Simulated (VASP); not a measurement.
Here is a VASP 6.6.1 calculation.

File INCAR:

```
SYSTEM = SiO2
PREC     = Accurate       ! precision mode
ENCUT    = 600            ! plane-wave cutoff, eV
EDIFF    = 1E-7           ! SCF threshold, eV
ISMEAR   = -1             ! smearing method
SIGMA    = 0.03           ! smearing width, eV
LREAL    = .False.        ! projectors in reciprocal space
LASPH    = .True.         ! aspherical terms in the spheres
NELM     = 60             ! most SCF steps
ALGO     = Normal         ! electronic algorithm
ISIF     = 3              ! what is computed and relaxed
LWAVE    = .False.        ! write WAVECAR
LCHARG   = .False.        ! write CHGCAR
GGA      = PE             ! functional
IBRION   = 2              ! ionic algorithm
NSW      = 100            ! ionic steps
EDIFFG   = -0.005         ! ionic threshold
```

The input KPOINTS:

```
Automatic mesh
0
Gamma
  16 16 9
  0 0 0
```

Contents of POSCAR:

```
SiO2
1.0
    2.8878374627      0.0000000000      0.0000000000
   -1.4439187314      2.5009406047      0.0000000000
    0.0000000000      0.0000000000      4.6205399404
Si O
1 2
Direct
    0.0000000000      0.0000000000      0.0000000000
    0.3333333333      0.6666666667      0.2500000000
    0.6666666667      0.3333333333      0.7500000000
```

Potentials or basis: VASP PAW PBE potentials, release 64 (Si, O).

Run with:

```bash
$ cat potpaw_PBE.64/Si/POTCAR potpaw_PBE.64/O/POTCAR > POTCAR
$ mpirun -np 1 vasp_std > vasp.out
```

**Question.** What does it give for the band gap on the k mesh?

**Answer.** 6.13 eV (least direct gap 6.54 eV).

**Question.** Predict the space group after relaxing (to 0.1 Å).

**Answer.** P-3m1 (No. 164).

**Question.** What does it give for the relaxed volume?

**Answer.** 10.85 Å³/atom.

Final structure:
```
Si O
1.0
     2.70073    0.00000    0.00000
    -1.35037    2.33890    0.00000
     0.00000    0.00000    5.15506
Si O
1 2
Direct
  0.00000 0.00000 0.00000
  0.33333 0.66667 0.17748
  0.66667 0.33333 0.82252
```

A k mesh can miss the band edges.

The PBE cell relaxation behind this (3 atoms in its input) took 12 min on one MPI rank of Intel Xeon 6975P-C (Granite Rapids). The host was shared, so the time is rough.
